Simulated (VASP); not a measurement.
Here is a VASP 6.6.1 calculation.

Contents of POSCAR:

```
F
1.0
   11.0000000000      0.0000000000      0.0000000000
    0.0000000000     10.0000000000      0.0000000000
    0.0000000000      0.0000000000     10.0000000000
F
2
Direct
    0.4481000000      0.5233400000      0.4739000000
    0.5542636400      0.4808600000      0.5329000000
```

File INCAR.step1:

```
SYSTEM = F
  ISMEAR = 0
  SIGMA = 0.03
  LWAVE = .TRUE.
  LCHARG = .TRUE.
  ISIF = 0
  NELM = 100
  ALGO = Normal
  PREC = Accurate
  LASPH = .TRUE.
  LREAL = .FALSE.
  EDIFF = 1E-5
  GGA_COMPAT = .FALSE.
  ENCUT = 520
  EFERMI = MIDGAP
  NELMDL = -8
  GGA = PE
```

INCAR.step2

```
SYSTEM = F
  GGA = AM
  ISMEAR = 0
  SIGMA = 0.03
  LWAVE = .FALSE.
  LCHARG = .FALSE.
  ISIF = 0
  NELM = 100
  ALGO = All
  PREC = Accurate
  LASPH = .TRUE.
  LREAL = .FALSE.
  EDIFF = 1E-6
  GGA_COMPAT = .FALSE.
  ENCUT = 520
  EFERMI = MIDGAP
  NELMDL = -8
  ISTART = 1
  ISEARCH = 1
```

Contents of KPOINTS:

```
k-points
0
Gamma
  1 1 1
```

Potentials or basis: VASP PAW PBE potentials, release 64 (F).

The run is started by

```sh
$ cat potpaw_PBE.64/F/POTCAR > POTCAR
$ cp INCAR.step1 INCAR
$ mpirun -np 1 vasp_gam > vasp.out
$ cp INCAR.step2 INCAR
$ mpirun -np 1 vasp_gam > vasp.out
```

Estimate the gap between the frontier levels.

zero (bands 7 and 8 overlap by 0.37 eV).

What does it give for the largest force?

1.301 eV/Å.

Forces on the atoms (eV/Å):
```
F   -1.105  0.402 -0.557
F    1.105 -0.402  0.557
```

Caveat: the PAW data sets were made with another functional, which shifts forces and pressure a little.

Time and hardware: the AM05 single point behind this (2 atoms in its input) took 16 min on one MPI rank of Intel Xeon Platinum 8259CL (Skylake/Cascade Lake). The host was shared, so the time is rough.
